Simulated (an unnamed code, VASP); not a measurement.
One calculation of TiPt3, two programs

The input INCAR:

```
SYSTEM = TiPt3
PREC = Accurate
ENCUT = 550
EDIFF = 1E-6
ISMEAR = 0
SIGMA = 0.1
LREAL = .FALSE.
LASPH = .TRUE.
NELM = 300
ALGO = All
ISIF = 2
LWAVE = .FALSE.
LCHARG = .FALSE.
GGA = PS
NBANDS = 29
GGA_COMPAT = .FALSE.
ISEARCH = 1
KPAR = 4
```

KPOINTS

```
Automatic mesh
0
G
  12 12 12
  0 0 0
```

File POSCAR:

```
TiPt3
1.0
    3.8197527422      0.0000000000      0.0000000000
    0.0000000000      3.8197527422      0.0000000000
    0.0000000000      0.0000000000      3.8197527422
Ti Pt
1 3
Direct
    0.0000000000      0.0000000000      0.0000000000
    0.0000000000      0.5000000000      0.5000000000
    0.5000000000      0.0000000000      0.5000000000
    0.5000000000      0.5000000000      0.0000000000
```

Input for the unnamed code:

```yaml
crystal:
  lattice:
    - [3.8197527422, 0.0, 0.0]
    - [0.0, 3.8197527422, 0.0]
    - [0.0, 0.0, 3.8197527422]
  atoms:
    - { symbol: Ti, position: [0.0, 0.0, 0.0] }
    - { symbol: Pt, position: [0.0, 0.5, 0.5] }
    - { symbol: Pt, position: [0.5, 0.0, 0.5] }
    - { symbol: Pt, position: [0.5, 0.5, 0.0] }
basis:
  ecutwfc: 420
kpoints:
  mp_grid: { grid: [12, 12, 12] }
hamiltonian:
  xc: pbesol
scf:
  occupations: { method: gaussian, width: 0.1 }
output:
  forces: true
  stress: true
  eigenvalues: true
```

Alike in both runs: task single point; functional PBEsol; k mesh 12 × 12 × 12; occupations gaussian, width 0.1 eV; no spin polarisation.

|  | VASP | unnamed code |
| --- | --- | --- |
| version | VASP 6.6.1 | unnamed code |
| potentials or method | VASP PAW PBE potentials, release 64 (Ti_sv, Pt) | scalar-relativistic, plane waves, PAW |
| plane-wave cutoff (eV) | 550 | 420 |
| valence electrons in the cell | 42 | 66 |

VASP gave:

| Property | Result |
| --- | --- |
| gap on the k mesh at the Fermi level (eV) | none |
| pressure (GPa) | 19.0 |

Question: What did the unnamed code give for the same quantities?

Answer: gap on the k mesh at the Fermi level (eV): none; pressure (GPa): 19.2.

VASP's potentials were made for PBE, not for PBEsol. A gap of «none» marks a metal or a gap that the smearing closes. With one functional, cell and mesh, what is left measures potentials, basis and numerics. VASP's potentials hold 42 valence electrons a cell and the unnamed code's 66, so a difference there can come from the potentials and not from the codes.

Neither program's run includes spin-orbit coupling.

Cost of the runs:

|  | unnamed code | VASP |
| --- | --- | --- |
| wall time | 7.7 s | not given |
| run on | 1 thread | 4 cores (one MPI rank each) |
| processor | Arm Neoverse V2 | Intel Xeon Platinum 8375C (Ice Lake) |
| launch command | `dft run input.yaml --threads 1 --pin off --max-ram 2560MiB --backend cpu --events-out ev --progress --plain --runs-dir out` | `mpirun -np 4 vasp_std > vasp.out` |

Each time is that of a single run on a host shared with other jobs, which can slow it. A time includes anything else that the run computed. The unnamed code was a development build. These times show the scale of the cost.
